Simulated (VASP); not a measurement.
# CoSi2 (I4/mmm) in VASP: a series of runs, part 2 of 2

VASP 6.6.1. The steps go on from the part before.

## 3. Electric field gradients, PBEsol, collinear spin, ferromagnetic start (zz strain of -2 %)

INCAR

```
PREC     = Accurate       # precision mode
ENCUT    = 520            # plane-wave cutoff, eV
EDIFF    = 1E-8           # SCF threshold, eV
ISMEAR   = -1             # smearing method
SIGMA    = 0.05           # smearing width, eV
LREAL    = F              # projectors in reciprocal space
LASPH    = T              # aspherical terms in the spheres
NELM     = 200            # most SCF steps
ALGO     = Normal         # electronic algorithm
ISIF     = 2              # what is computed and relaxed
LWAVE    = F              # write WAVECAR
LCHARG   = F              # write CHGCAR
ISPIN    = 2              # spin polarisation
MAGMOM   = 2 0 0          # initial moments
LORBIT   = 11             # projections on sites
LMAXMIX  = 4              # l up to which the mixer works
GGA      = PS             # functional
LEFG     = T            
NBANDS   = 20             # bands
GGA_COMPAT= F
```

KPOINTS

```
regular mesh
0
Gamma
  11 11 11
```

POSCAR

```
CoSi2
1.0
    0.0000000000      2.6825000000      2.6288500000
    2.6825000000      0.0000000000      2.6288500000
    2.6825000000      2.6825000000      0.0000000000
Co Si
1 2
Direct
    0.0000000000      0.0000000000      0.0000000000
    0.2500000000      0.2500000000      0.2500000000
    0.7500000000      0.7500000000      0.7500000000
```

Potentials or basis: VASP PAW PBE potentials, release 64 (Co, Si).

The run is started by

```console
cat potpaw_PBE.64/Co/POTCAR potpaw_PBE.64/Si/POTCAR > POTCAR
mpirun -np 1 vasp_std > vasp.out
```

OUTCAR:

```text
PREC = Accurate
   ENCUT = 520
   EDIFF = 1E-8
   ISMEAR = -1
   LREAL = F
   LASPH = T
   NELM = 200
   ISIF = 2
   ISPIN = 2
   LORBIT = 11
   GGA = PS

 ion  position               nearest neighbor table
   1  0.000  0.000  0.000-   3 2.31   3 2.31   3 2.31   2 2.31   3 2.31   2 2.31   2 2.31   2 2.31

   2  0.250  0.250  0.250-   1 2.31   1 2.31   1 2.31   1 2.31   3 2.63   3 2.63   3 2.68   3 2.68
                             3 2.68   3 2.68
   3  0.750  0.750  0.750-   1 2.31   1 2.31   1 2.31   1 2.31   2 2.63   2 2.63   2 2.68   2 2.68
                             2 2.68   2 2.68

  LATTYP: Found a body centered tetragonal cell.
 ALAT       =     3.7936278811
 C/A-ratio  =     1.3859292911

  Lattice vectors:

 A1 = (   0.0000000000,  -2.6825000000,  -2.6288500000)
 A2 = (   0.0000000000,   2.6825000000,  -2.6288500000)
 A3 = (   2.6825000000,   0.0000000000,   2.6288500000)

Analysis of symmetry for initial positions (statically):
=====================================================================
 Subroutine PRICEL returns:
 Original cell was already a primitive cell.

 Routine SETGRP: Setting up the symmetry group for a
 body centered tetragonal supercell.

 Subroutine GETGRP returns: Found 16 space group operations
 (whereof 16 operations were pure point group operations)
 out of a pool of 16 trial point group operations.

The static configuration has the point symmetry D_4h.

Analysis of symmetry for dynamics (positions and initial velocities):
=====================================================================
 Subroutine PRICEL returns:
 Original cell was already a primitive cell.

 Routine SETGRP: Setting up the symmetry group for a
 body centered tetragonal supercell.

 Subroutine GETGRP returns: Found 16 space group operations
 (whereof 16 operations were pure point group operations)
 out of a pool of 16 trial point group operations.

The dynamic configuration has the point symmetry D_4h.

Analysis of structural, dynamic, and magnetic symmetry:
=====================================================================
 Subroutine PRICEL returns:
 Original cell was already a primitive cell.

 Routine SETGRP: Setting up the symmetry group for a
 body centered tetragonal supercell.

 Subroutine GETGRP returns: Found 16 space group operations
 (whereof 16 operations were pure point group operations)
 out of a pool of 16 trial point group operations.

The overall configuration has the point symmetry D_4h.

 Subroutine INISYM returns: Found 16 space group operations
 (whereof 16 operations are pure point group operations),
 and found     1 'primitive' translations

----------------------------------------------------------------------------------------

                                     Primitive cell

  volume of cell :      37.8334

  direct lattice vectors                    reciprocal lattice vectors
     0.000000000  2.682500000  2.628850000    -0.186393290  0.186393290  0.190197235
     2.682500000  0.000000000  2.628850000     0.186393290 -0.186393290  0.190197235
     2.682500000  2.682500000  0.000000000     0.186393290  0.186393290 -0.190197235

  length of vectors
     3.755883195  3.755883195  3.793627881     0.325053696  0.325053696  0.325053696

  position of ions in fractional coordinates (direct lattice)
     0.000000000  0.000000000  0.000000000
[... 120 lines left out ...]

 Free energy of the ion-electron system (eV)
  ---------------------------------------------------
  ext. energy  EPLUGINS =         0.00000000
  ---------------------------------------------------
  free energy    TOTEN  =       -20.98225354 eV

  energy without entropy =      -20.97412934  energy(sigma->0) =      -20.97819144

 E-fermi :  10.1957     XC(G=0): -11.9253

 val. band max:       10.1904836586   @ k =   0.3636   0.0000   0.1818
 cond. band min:      10.2114521726   @ k =  -0.2727   0.0000   0.2727
 fundamental gap:      0.0209685140
 Fermi energy:        10.1957258451

 spin component 1

 k-point     1 :       0.0000    0.0000    0.0000
  band No.  band energies     occupation
      1      -3.0369      1.00000
      2       5.9863      1.00000
      3       6.0869      1.00000
      4       6.0869      1.00000
      5       8.1976      1.00000
      6       8.2939      1.00000
[... 541 lines left out ...]
     19      24.2335      0.00000
     20      26.1753      0.00000

 [... further k-points ...]

 spin component 2

 k-point     1 :       0.0000    0.0000    0.0000
  band No.  band energies     occupation
      1      -3.0369      1.00000
      2       5.9863      1.00000
      3       6.0869      1.00000
      4       6.0869      1.00000
      5       8.1976      1.00000
      6       8.2939      1.00000
[... 541 lines left out ...]
     19      24.2335      0.00000
     20      26.1753      0.00000

 [... further k-points ...]
[... 5 lines left out ...]
  --------------------------------------------------------------------------------------
  -------------------------------------------------------------------------------------
  Total       -0.5744651     -0.5744651     -0.0470888      0.0000000      0.0000000      0.0000000
  in kB      -24.3275850    -24.3275850     -1.9941281      0.0000000      0.0000000      0.0000000
  external PRESSURE =     -16.8830994 kB  Pullay stress =       0.0000000 kB

 VOLUME and BASIS-vectors are now :
 -----------------------------------------------------------------------------
  energy-cutoff  :      520.00
  volume of cell :       37.83
      direct lattice vectors                 reciprocal lattice vectors
     0.000000000  2.682500000  2.628850000    -0.186393290  0.186393290  0.190197235
     2.682500000  0.000000000  2.628850000     0.186393290 -0.186393290  0.190197235
     2.682500000  2.682500000  0.000000000     0.186393290  0.186393290 -0.190197235

 POSITION                                       TOTAL-FORCE (eV/Angst)
 -----------------------------------------------------------------------------------
      0.00000      0.00000      0.00000        -0.000000      0.000000      0.000000
      1.34125      1.34125      1.31442         0.000000      0.000000     -0.000000
      4.02375      4.02375      3.94327         0.000000     -0.000000      0.000000
 -----------------------------------------------------------------------------------
    total drift:                               -0.000000     -0.000000      0.000000

  FREE ENERGIE OF THE ION-ELECTRON SYSTEM (eV)
  ---------------------------------------------------
  free  energy   TOTEN  =       -20.9822535355 eV

  energy  without entropy=      -20.9741293367  energy(sigma->0) =      -20.97819144

 Electric field gradients (V/A^2)
---------------------------------------------------------------------
 ion       V_xx      V_yy      V_zz      V_xy      V_xz      V_yz
---------------------------------------------------------------------
   1       0.111     0.111    -0.222    -0.001    -0.002    -0.002
   2       0.407     0.407    -0.814    -0.000    -0.000    -0.000
   3       0.407     0.407    -0.814    -0.000    -0.000    -0.000
---------------------------------------------------------------------

 Electric field gradients after diagonalization (V/A^2)
 (convention: |V_zz| > |V_xx| > |V_yy|)
----------------------------------------------------------------------
 ion       V_xx      V_yy      V_zz     asymmetry (V_yy - V_xx)/ V_zz
----------------------------------------------------------------------
   1       0.112     0.110    -0.222       0.009
   2       0.407     0.407    -0.814       0.000
   3       0.407     0.407    -0.814       0.000
----------------------------------------------------------------------

           NMR quadrupolar parameters

 Cq : quadrupolar parameter    Cq=e*Q*V_zz/h
 eta: asymmetry parameters     (V_yy - V_xx)/ V_zz
 Q  : nuclear electric quadrupole moment in mb (millibarn)
----------------------------------------------------------------------
 ion       Cq(MHz)       eta       Q (mb)
----------------------------------------------------------------------
   1      -0.001       0.009       1.000
   2      -0.002       0.000       1.000
   3      -0.002       0.000       1.000
----------------------------------------------------------------------

 total charge

# of ion       s       p       d       tot
------------------------------------------
    1        0.550   0.740   7.617   8.907
    2        0.716   0.881   0.000   1.598
    3        0.716   0.881   0.000   1.598
--------------------------------------------------
tot          1.983   2.503   7.617  12.103

 magnetization (x)

# of ion       s       p       d       tot
------------------------------------------
    1       -0.000  -0.000  -0.000  -0.000
    2        0.000   0.000   0.000   0.000
    3        0.000   0.000   0.000   0.000
--------------------------------------------------
tot         -0.000  -0.000  -0.000  -0.000
```

Wall time 5.7 min (1 thread of Oxide Virtual Turin-like, shared host); peak memory 0.24 GiB.

Results:

| Item | Value |
| --- | --- |
| Free energy | -20.9823 eV |
| Pressure | -1.7 GPa |
| Net moment | 0.00 μB per cell |
| Largest electric field gradient by atom | Co -0.2; Si -0.8 V/Å² |
| Valence electrons inside the program's atomic spheres | Co 8.91; Si 1.60 |

Electric field gradients, principal values (V/Å²):
```
atom  least  middle  greatest (by size)
1 Co  0.110   0.112              -0.222
2 Si  0.407   0.407              -0.814
3 Si  0.407   0.407              -0.814
```

Caveat: the cell differs from its parent crystal (zz strain of -2 %); the moments typed at the start vanished in this run; without QUAD_EFG the Cq values of the log hold for a quadrupole moment of 1 mb, not for the nuclei; the PAW data sets were made with another functional, which shifts forces and pressure a little.
